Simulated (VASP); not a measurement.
Write the native input for VASP 6.6.1 that does the following.

| Quantity | Value |
| --- | --- |
| Task | relaxation of cell and atoms |
| Functional | PBE |
| Potentials or basis | VASP PAW PBE potentials, release 64 (Pr_3, B), 4f in core |
| Cutoff | 500 eV |
| k mesh | 6 × 6 × 4 |
| Occupations | gaussian, width 0.2 eV |
| Spin | no spin polarisation |
| Dipole correction | no |
| Further INCAR settings | ALGO = Normal; EDIFF = 1e-07; IBRION = 2; EDIFFG = -0.08; NSW = 36; ISIF = 3 |

The structure of Pr2B lies in POSCAR:

```
Pr2B
1.0
    3.4382019400      0.0000000000      0.0000000000
    0.0000000000      3.4382019400      0.0000000000
    0.0000000000      0.0000000000      5.5934089500
Pr B
2 1
Direct
    0.0000000000      0.0000000000      0.5000000000
    0.0000000000      0.0000000000      0.0000000000
    0.5000000000      0.5000000000      0.5000000000
```

The cell was generated, and may not be a known phase.

These files were run (other wordings do the same):

INCAR

```
PREC = Accurate
ENCUT = 500
EDIFF = 1E-7
ISMEAR = 0
SIGMA = 0.2
LREAL = F
LASPH = T
NELM = 200
ALGO = Normal
ISIF = 3
LWAVE = F
LCHARG = F
GGA = PE
IBRION = 2
NSW = 36
EDIFFG = -0.08
GGA_COMPAT = F
NELMIN = 4
LMAXMIX = 6
```

KPOINTS

```
Automatic mesh
0
Gamma
  6 6 4
```

Potentials or basis: VASP PAW PBE potentials, release 64 (Pr_3, B), 4f in core.

Launch:

```console
$ cat potpaw_PBE.64/Pr_3/POTCAR potpaw_PBE.64/B/POTCAR > POTCAR
$ mpirun -np 1 vasp_std > vasp.out
```

Results of the run:

```yaml
Relaxed_volume: 30.47 Å³/atom
Relaxed_cell: a = 3.711 Å, b = 3.711 Å, c = 6.638 Å, α = 90.00°, β = 90.00°, γ = 90.00°
Space_group_after_relaxing_to_0.1_Å: P4/mmm (No. 123)
Energy_gained_by_relaxing: 400.3 meV/atom
Ionic_steps: 6
Pressure_after_relaxing: 0.1 GPa
Band_gap_on_the_k_mesh: zero (an odd number of electrons rules out a gap without spin polarisation)
```

Caveat: the volume moved by over 15 % at a fixed basis, so the end points are rough; spin-orbit coupling is left out, which moves the levels of the heavy elements; the 4f electrons are frozen in the core, so they carry no moment and show no levels.

It took 2.5 min on 1 thread of Intel(R) Xeon(R) Platinum 8488C (Sapphire Rapids), on a shared host, peak memory 0.2 GiB.
